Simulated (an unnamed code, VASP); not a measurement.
**Two plane-wave programs on In4P5**

The input INCAR:

```
PREC = Accurate ; ENCUT = 520
EDIFF = 1E-7 ; ISMEAR = -1
SIGMA = 0.3 ; LREAL = F
LASPH = T ; NELM = 100
ALGO = Normal ; ISIF = 2
LWAVE = F ; LCHARG = T
LDIPOL = T ; IDIPOL = 3
DIPOL = 0.5 0.5 0.500 ; GGA = PS
LELF = T ; LVHAR = T
LVACPOTAV = T ; NBANDS = 48
```

KPOINTS

```
regular mesh
0
Gamma
  8 8 1
```

POSCAR

```
In4P5
1.0
    4.1565024009      0.0000000000      0.0000000000
    0.0000000000      4.1565024009      0.0000000000
    0.0000000000      0.0000000000     26.7563641348
P In
5 4
Direct
    0.0000000000      0.5000000000      0.2803071435
    0.5000000000      0.0000000000      0.3901535717
    0.0000000000      0.5000000000      0.5000000000
    0.5000000000      0.0000000000      0.6098464283
    0.0000000000      0.5000000000      0.7196928565
    0.5000000000      0.5000000000      0.3352303576
    0.0000000000      0.0000000000      0.4450767859
    0.5000000000      0.5000000000      0.5549232141
    0.0000000000      0.0000000000      0.6647696424
```

Input for the unnamed code:

```yaml
crystal:
  lattice:
    - [4.1565024009, 0.0, 0.0]
    - [0.0, 4.1565024009, 0.0]
    - [0.0, 0.0, 26.7563641348]
  atoms:
    - { symbol: P, position: [0.0, 0.5, 0.2803071435] }
    - { symbol: In, position: [0.5, 0.5, 0.3352303576] }
    - { symbol: P, position: [0.5, 0.0, 0.3901535717] }
    - { symbol: In, position: [0.0, 0.0, 0.4450767859] }
    - { symbol: P, position: [0.0, 0.5, 0.5] }
    - { symbol: In, position: [0.5, 0.5, 0.5549232141] }
    - { symbol: P, position: [0.5, 0.0, 0.6098464283] }
    - { symbol: In, position: [0.0, 0.0, 0.6647696424] }
    - { symbol: P, position: [0.0, 0.5, 0.7196928565] }
basis:
  ecutwfc: 420
kpoints:
  mp_grid: { grid: [8, 8, 1] }
hamiltonian:
  xc: pbesol
scf:
  occupations: { method: fermi_dirac, width: 0.3 }
output:
  forces: true
  stress: true
  eigenvalues: true
efield:
  axis: 3
  dipole_correction: true
  ramp_width: 0.04
```

Alike in both runs: task single point; functional PBEsol; k mesh 8 × 8 × 1; occupations fermi-dirac, width 0.3 eV; no spin polarisation.

|  | VASP | unnamed code |
| --- | --- | --- |
| version | VASP 6.6.1 | unnamed code |
| potentials or method | VASP PAW PBE potentials, release 64 (P, In_d) | scalar-relativistic, plane waves, PAW |
| plane-wave cutoff (eV) | 520 | 420 |
| valence electrons in the cell | 77 | 77 |

The unnamed code gave:

| Property | Result |
| --- | --- |
| gap on the k mesh at the Fermi level (eV) | none |
| rms of the force components (eV/Å) | 0.148 |
| work function, face that differs most (eV) | 5.94 |

Problem. Which values does VASP return?

Solution. gap on the k mesh at the Fermi level (eV): none; rms of the force components (eV/Å): 0.149; work function, face that differs most (eV): 5.93.

VASP's potentials were made for PBE, not for PBEsol. A gap of «none» marks a metal or a gap that the smearing closes. With one functional, cell and mesh, what is left measures potentials, basis and numerics.

Run times:

|  | unnamed code | VASP |
| --- | --- | --- |
| wall time | 45 s | not given |
| run on | 1 thread | 1 core |
| processor | Intel Xeon Platinum 8488C (Sapphire Rapids) | Intel Xeon 8259CL |
| launch command | `dft run input.yaml --threads 1 --pin off --max-ram 2560MiB --backend cpu --events-out ev --progress --plain --runs-dir out` | `mpirun -np 1 vasp_std > vasp.out` |

Each run was timed once on a shared host, so it is rough. A time includes anything else that the run computed. The unnamed code was a development build.
